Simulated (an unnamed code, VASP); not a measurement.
**One calculation of Zr5F, two programs**

```
Zr F
1.0
     2.96404    0.00000    0.00000
    -1.48202    2.56694    0.00000
     0.00000    0.00000   15.21418
Zr F
5 1
Direct
  0.66667 0.33333 0.81842
  0.33333 0.66667 0.65982
  0.66667 0.33333 0.50000
  0.33333 0.66667 0.34018
  0.66667 0.33333 0.18157
  0.33333 0.66667 0.00000
```

Change from the starting cell: species swapped into the CeMg5 type (P-6m2, No. 187).

Alike in both runs: task single point; functional PBE; k mesh 6 × 6 × 1; occupations gaussian, width 0.1 eV; no spin polarisation.

|  | VASP | unnamed code |
| --- | --- | --- |
| version | VASP 6.6.1 | unnamed code |
| potentials or method | VASP PAW PBE potentials, release 64 (Zr_sv, F) | scalar-relativistic, plane waves, PAW |
| plane-wave cutoff (eV) | 600 | 420 |
| valence electrons in the cell | 67 | 67 |

The unnamed code gave:

```
gap on the k mesh at the Fermi level (eV)                     : none
pressure (GPa)                                                : 16.6
traceless stress, the component that is largest in VASP (GPa) : -11.04
rms of the force components (eV/Å)                            : 1.076
```

Problem. What did VASP give for the same quantities?

Solution. gap on the k mesh at the Fermi level (eV): none; pressure (GPa): 16.5; traceless stress, the component that is largest in VASP (GPa): -11.07; rms of the force components (eV/Å): 1.077.

Atom by atom the forces differ by 0.001 eV/Å (rms over components). A gap of «none» marks a metal or a gap that the smearing closes.

The k mesh is coarse, so the values compare programs but aren't converged.

Cost of the runs:

- unnamed code: 4 s of wall time on 1 thread of an Intel Xeon at 2.7 GHz, started by `dft run input.yaml --threads 1 --pin off --max-ram 2560MiB --backend cpu --events-out ev --progress --plain --runs-dir out`.

Each time is that of a single run on a shared host, so it is rough. A time includes anything else that the run computed. The unnamed code was a development build.
